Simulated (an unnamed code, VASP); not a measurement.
## One calculation of Cu, two programs

INCAR

```
SYSTEM = Cu
PREC = Accurate ; ENCUT = 820
EDIFF = 1E-6 ; ISMEAR = -1
SIGMA = 0.1 ; LREAL = .FALSE.
LASPH = .TRUE. ; NELM = 120
ALGO = Normal ; ISIF = 2
LWAVE = .FALSE. ; LCHARG = .FALSE.
NBANDS = 46 ; GGA_COMPAT = .FALSE.
```

The input KPOINTS:

```
Automatic mesh
0
G
  7 7 2
  0 0 0
```

File POSCAR:

```
Cu
1.0
    2.5307600000      0.0000000000      0.0000000000
   -1.2653800000      2.1917100000      0.0000000000
    0.0000000000      0.0000000000      8.2618200000
Cu
4
Direct
    0.9952300000      0.0002200000      0.9983600000
    0.3277700000      0.6622900000      0.2501700000
    0.0056100000      0.0010200000      0.4991700000
    0.6601900000      0.3208400000      0.7525007741
```

Input for the unnamed code:

```yaml
crystal:
  lattice:
    - [2.53076, 0.0, 0.0]
    - [-1.26538, 2.19171, 0.0]
    - [0.0, 0.0, 8.26182]
  atoms:
    - { symbol: Cu, position: [0.99523, 0.00022, 0.99836] }
    - { symbol: Cu, position: [0.32777, 0.66229, 0.25017] }
    - { symbol: Cu, position: [0.00561, 0.00102, 0.49917] }
    - { symbol: Cu, position: [0.66019, 0.32084, 0.7525007741151465] }
basis:
  ecutwfc: 540.0
  xc_grid: 2
kpoints:
  mp_grid:
    grid: [7, 7, 2]
hamiltonian:
  xc: lda
scf:
  convergence:
    dr2_threshold: 1.0e-09
  occupations:
    method: fermi_dirac
    width: 0.1
output:
  forces: true
  stress: true
```

Alike in both runs: task single point; functional LDA; k mesh 7 × 7 × 2; occupations fermi-dirac, width 0.1 eV; no spin polarisation.

```csv
,VASP,unnamed code
version,VASP 6.6.1,unnamed code
potentials or method,"VASP PAW LDA potentials, release 64 (Cu_sv_GW), cutoff 820 eV","plane waves, PAW"
valence electrons in the cell,76,76
```

The unnamed code gave:

| Quantity | Value |
| --- | --- |
| pressure (GPa) | -8.7 |
| traceless stress, the component that is largest in VASP (GPa) | -0.20 |
| rms of the force components (eV/Å) | 0.091 |

Task: What did VASP give for the same quantities?

Result: Pressure (GPa): -9.8; traceless stress, the component that is largest in VASP (GPa): -0.19; rms of the force components (eV/Å): 0.093.

LDA's correlation is that of Perdew and Zunger in VASP and of Perdew and Wang (1992) in the unnamed code. Atom by atom the forces differ by 0.001 eV/Å (rms over components). The unnamed code's warnings: stress scf threshold loose.

The k mesh is coarse, so the values compare programs but aren't converged.
